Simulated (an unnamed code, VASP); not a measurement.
PtS2 in VASP and in the unnamed code

```
Pt S
1.0
     3.54320    0.00000    0.00000
    -1.77160    3.06850    0.00000
     0.00000    0.00000    5.03880
Pt S
1 2
Direct
  0.00000 0.00000 0.00000
  0.33333 0.66667 0.19046
  0.66667 0.33333 0.75000
```

Alike in both runs: task single point; functional PBE; k mesh 12 × 12 × 8; occupations gaussian, width 0.05 eV; no spin polarisation.

|  | VASP | unnamed code |
| --- | --- | --- |
| version | VASP 6.6.1 | unnamed code |
| potentials or method | VASP PAW PBE potentials, release 64 (Pt, S) | scalar-relativistic, plane waves, PAW |
| plane-wave cutoff (eV) | 520 | 420 |
| valence electrons in the cell | 22 | 30 |

VASP gave:

* gap on the k mesh at the Fermi level (eV): 0.61
* least direct gap on the mesh (eV): 0.87
* pressure (GPa): 15.0
* traceless stress, the component that is largest in VASP (GPa): -2.82
* rms of the force components (eV/Å): 1.586

Problem. Estimate the unnamed code's values.

Solution. gap on the k mesh at the Fermi level (eV): 0.60; least direct gap on the mesh (eV): 0.87; pressure (GPa): 15.5; traceless stress, the component that is largest in VASP (GPa): -3.02; rms of the force components (eV/Å): 1.593.

Atom by atom the forces differ by 0.020 eV/Å (rms over components). The functional is the same, so the differences come from potentials, cutoffs and numerics. VASP's potentials hold 22 valence electrons a cell and the unnamed code's 30, so a difference there can come from the potentials and not from the codes.

Neither program's run includes spin-orbit coupling.

How long it took:

- unnamed code: 12 s of wall time on 1 thread of an AMD EPYC 7R43 (Zen 3), started by `dft run input.yaml --threads 1 --pin off --max-ram 2560MiB --backend cpu --events-out ev --progress --plain --runs-dir out`.

Each time is that of a single run on a shared host, so it is rough. A time includes anything else that the run computed. The unnamed code was a development build.
